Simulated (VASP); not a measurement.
Wanted: the native input for a VASP 6.6.1 run.

```yaml
Task: relaxation of cell and atoms
Functional: PBE
Potentials_or_basis: VASP PAW PBE potentials, release 64 (Al, Ga_d, Sb)
Cutoff: 500 eV
k_mesh: 6 × 6 × 2
Occupations: gaussian, width 0.2 eV
Spin: no spin polarisation
Dipole_correction: no
Further_INCAR_settings: ALGO = Normal; EDIFF = 1e-07; IBRION = 2; EDIFFG = -0.025; NSW = 80; ISIF = 3
```

The structure of AlGa3Sb4 lies in POSCAR:

```
AlGa3Sb4
1.0
    4.4266310409      0.0003314386      0.0454950671
    0.0003314386      4.4151291154      0.0307738129
    0.1284844240      0.0869095458     12.4759842427
Al Ga Sb
1 3 4
Direct
    0.0469196931      0.0047161367      0.4990244011
   -0.0094762758     -0.0044228523     -0.0041368356
    0.4893675179      0.4854425567      0.2511736447
    0.4951132301      0.5354296599      0.7584262679
    0.4935110752      0.0173579814      0.1217692304
   -0.0460884136      0.4708249440      0.3712277715
    0.5639452491      0.0394775971      0.6275501909
   -0.0332920760      0.4511739767      0.8749653292
```

These files were run (other wordings do the same):

INCAR

```
SYSTEM = AlGa3Sb4
PREC = Accurate
ENCUT = 500
EDIFF = 1E-7
ISMEAR = 0
SIGMA = 0.2
LREAL = .FALSE.
LASPH = .TRUE.
NELM = 120
ALGO = Normal
ISIF = 3
LWAVE = .FALSE.
LCHARG = .FALSE.
GGA = PE
IBRION = 2
NSW = 80
EDIFFG = -0.025
GGA_COMPAT = .FALSE.
NELMIN = 4
```

KPOINTS

```
regular mesh
0
G
  6 6 2
  0 0 0
```

Potentials or basis: VASP PAW PBE potentials, release 64 (Al, Ga_d, Sb).

Launch:

```sh
$ cat potpaw_PBE.64/Al/POTCAR potpaw_PBE.64/Ga_d/POTCAR potpaw_PBE.64/Sb/POTCAR > POTCAR
$ mpirun -np 1 vasp_std > vasp.out
```

It gave:

```
Relaxed volume                        : 30.13 Å³/atom
Relaxed cell                          : a = 4.407 Å, b = 4.407 Å, c = 12.407 Å, α = 90.01°, β = 90.02°, γ = 89.98°
Space group after relaxing (to 0.1 Å) : P-4m2 (No. 115)
Energy gained by relaxing             : 85.9 meV/atom
Ionic steps                           : 20
Pressure after relaxing               : 0.0 GPa
Largest force after relaxing          : 0.011 eV/Å
Band gap on the k mesh                : 0.03 eV
```

Caveat: the smearing spreads over this small gap; semilocal functionals underestimate gaps, and a narrow one can read as zero; spin-orbit coupling is left out, which moves the levels of the heavy elements.

It took 54 min on 1 thread of Intel(R) Xeon(R) Platinum 8375C CPU @ 2.90GHz (Ice Lake), with other jobs on the host, peak memory 0.53 GiB.
